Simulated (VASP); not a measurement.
SiO2: electric field gradients with LDA

SiO2:

```
Si O
1.0
     7.08175    0.00000    0.00000
     0.00000    7.08175    0.00000
     0.00000    0.00000    7.08175
Si O
8 16
Direct
  0.97798 0.52202 0.47798
  0.52202 0.47798 0.97798
  0.47798 0.97798 0.52202
  0.02202 0.02202 0.02202
  0.71676 0.78324 0.21676
  0.78324 0.21676 0.71676
  0.21676 0.71676 0.78324
  0.28324 0.28324 0.28324
  0.86084 0.33646 0.53936
  0.36084 0.16354 0.46064
  0.13916 0.83646 0.96064
  0.16354 0.46064 0.36084
  0.96064 0.13916 0.83646
  0.46064 0.36084 0.16354
  0.33646 0.53936 0.86084
  0.53936 0.86084 0.33646
  0.15244 0.15244 0.15244
  0.34756 0.84756 0.65244
  0.65244 0.34756 0.84756
  0.84756 0.65244 0.34756
  0.63916 0.66354 0.03936
  0.03936 0.63916 0.66354
  0.66354 0.03936 0.63916
  0.83646 0.96064 0.13916
```

```yaml
Program: VASP 6.6.1
Task: electric field gradients
Functional: LDA
Potentials_or_basis: VASP PAW LDA potentials, release 64 (Si, O)
Cutoff: 520 eV
k_mesh: 3 × 3 × 3
Occupations: fermi-dirac, width 0.02 eV
Spin: no spin polarisation
Dipole_correction: no
Further_INCAR_settings: LREAL = Auto; ALGO = Normal; EDIFF = 1e-08; NBANDS = 82
```

```yaml
Pressure: -1.0 GPa
Largest_force: 0.068 eV/Å
Band_gap_on_the_k_mesh: 5.59 eV (least direct gap 5.59 eV)
Largest_electric_field_gradient_by_atom: Si -2.9, +5.2 (each value once); O +85.7, +93.6 (each value once) V/Å²
```

Forces in eV/Å, atoms in the order of the input:
```
Si   0.013 -0.013  0.013
Si  -0.013  0.013  0.013
Si   0.013  0.013 -0.013
Si  -0.013 -0.013 -0.013
Si  -0.001  0.001 -0.001
Si   0.001 -0.001 -0.001
Si  -0.001 -0.001  0.001
Si   0.001  0.001  0.001
O    0.016  0.029  0.059
O    0.016 -0.029 -0.059
O   -0.016  0.029 -0.059
O   -0.029 -0.059  0.016
O   -0.059 -0.016  0.029
O   -0.059  0.016 -0.029
O    0.029  0.059  0.016
O    0.059  0.016  0.029
O   -0.004 -0.004 -0.004
O    0.004  0.004 -0.004
O   -0.004  0.004  0.004
O    0.004 -0.004  0.004
O   -0.016 -0.029  0.059
O    0.059 -0.016 -0.029
O   -0.029  0.059 -0.016
O    0.029 -0.059 -0.016
```

Levels at points of the mesh, in eV from the valence-band top:
```csv
k point,band 60,band 61,band 62,band 63,band 64,band 65,band 66,band 67,band 68,band 69
"(0.00, 0.00, 0.00)",-0.39,-0.39,-0.01,-0.01,-0.01,5.59,8.60,8.60,8.60,8.68
```

Electric field gradients, principal values (V/Å²):
| atom | least | middle | greatest (by size) |
| --- | --- | --- | --- |
| 1 Si | 1.451 | 1.451 | -2.902 |
| 2 Si | 1.451 | 1.451 | -2.902 |
| 3 Si | 1.451 | 1.451 | -2.902 |
| 4 Si | 1.451 | 1.451 | -2.902 |
| 5 Si | -2.584 | -2.584 | 5.169 |
| 6 Si | -2.584 | -2.584 | 5.169 |
| 7 Si | -2.584 | -2.584 | 5.169 |
| 8 Si | -2.584 | -2.584 | 5.169 |
| 9 O | -35.297 | -50.362 | 85.659 |
| 10 O | -35.297 | -50.362 | 85.659 |
| 11 O | -35.297 | -50.362 | 85.659 |
| 12 O | -35.297 | -50.362 | 85.659 |
| 13 O | -35.297 | -50.362 | 85.659 |
| 14 O | -35.297 | -50.362 | 85.659 |
| 15 O | -35.297 | -50.362 | 85.659 |
| 16 O | -35.297 | -50.362 | 85.659 |
| 17 O | -46.800 | -46.800 | 93.599 |
| 18 O | -46.800 | -46.800 | 93.599 |
| 19 O | -46.800 | -46.800 | 93.599 |
| 20 O | -46.800 | -46.800 | 93.599 |
| 21 O | -35.297 | -50.362 | 85.659 |
| 22 O | -35.297 | -50.362 | 85.659 |
| 23 O | -35.297 | -50.362 | 85.659 |
| 24 O | -35.297 | -50.362 | 85.659 |

Wall time 2.3 min on 1 thread of Intel(R) Xeon(R) Platinum 8488C (Sapphire Rapids), on a shared host, peak memory 0.33 GiB.

Caveat: without QUAD_EFG the Cq values of the log hold for a quadrupole moment of 1 mb, not for the nuclei.
